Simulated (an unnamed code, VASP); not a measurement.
# One calculation of Cd, two programs

Contents of INCAR:

```
ALGO = Normal
EDIFF = 1E-6
ENCUT = 520
ISIF = 2
ISMEAR = -1
LASPH = T
LCHARG = T
LELF = T
LREAL = F
LVHAR = T
LWAVE = F
NBANDS = 12
NELM = 100
PREC = Accurate
SIGMA = 0.1
```

Contents of KPOINTS:

```
k-points
0
Gamma
  12 12 12
```

The input POSCAR:

```
Cd
1.0
    2.8523884956      0.0000000000      0.0000000000
    0.0000000000      2.8523884956      0.0000000000
    0.0000000000      0.0000000000      2.8523884956
Cd
1
Direct
    0.0000000000      0.0000000000      0.0000000000
```

Input for the unnamed code:

```yaml
crystal:
  lattice:
    - [2.8523884956, 0.0, 0.0]
    - [0.0, 2.8523884956, 0.0]
    - [0.0, 0.0, 2.8523884956]
  atoms:
    - { symbol: Cd, position: [0.0, 0.0, 0.0] }
hamiltonian:
  xc: lda
  pseudopotentials:
    kind: paw
    paw:
      Cd: "pseudopotentials/Cd.paw"
basis:
  ecutwfc: 420
  fft_grid_basis: typed
kpoints:
  mp_grid: { grid: [12, 12, 12], shift: [0, 0, 0] }
magnetization:
  spin_polarized: false
scf:
  occupations: { method: fermi_dirac, width: 0.1 }
  lower_state_search: "off"
output:
  stress: true
```

Alike in both runs: task single point; functional LDA; k mesh 12 × 12 × 12; occupations fermi-dirac, width 0.1 eV; no spin polarisation.

|  | VASP | unnamed code |
| --- | --- | --- |
| version | VASP 6.6.1 | unnamed code |
| potentials or method | VASP PAW LDA potentials, release 64 (Cd), cutoff 520 eV | plane waves (420 eV) with PAW, scalar-relativistic |
| valence electrons in the cell | 12 | 20 |

VASP gave:

```
pressure (GPa) : 0.6
```

Problem. Estimate the unnamed code's values.

Solution. Pressure (GPa): 0.1.

LDA's correlation is that of Perdew and Zunger in VASP and of Perdew and Wang (1992) in the unnamed code. VASP's potentials hold 12 valence electrons a cell and the unnamed code's 20, so a difference there can come from the potentials and not from the codes.

Time and hardware:

|  | unnamed code | VASP |
| --- | --- | --- |
| wall time | 0.93 s | not given |
| run on | 2 threads | 1 core |
| processor | Intel Xeon Platinum 8375C (Ice Lake) | Intel Xeon 8259CL |
| launch command | `dft run input.yaml --threads 2 --pin off --max-ram 5120MiB --backend cpu --events-out ev --progress --plain --runs-dir out` | `mpirun -np 1 vasp_std > vasp.out` |

Each time is that of a single run on a shared host, so it is rough. A time includes anything else that the run computed. The unnamed code was a development build.
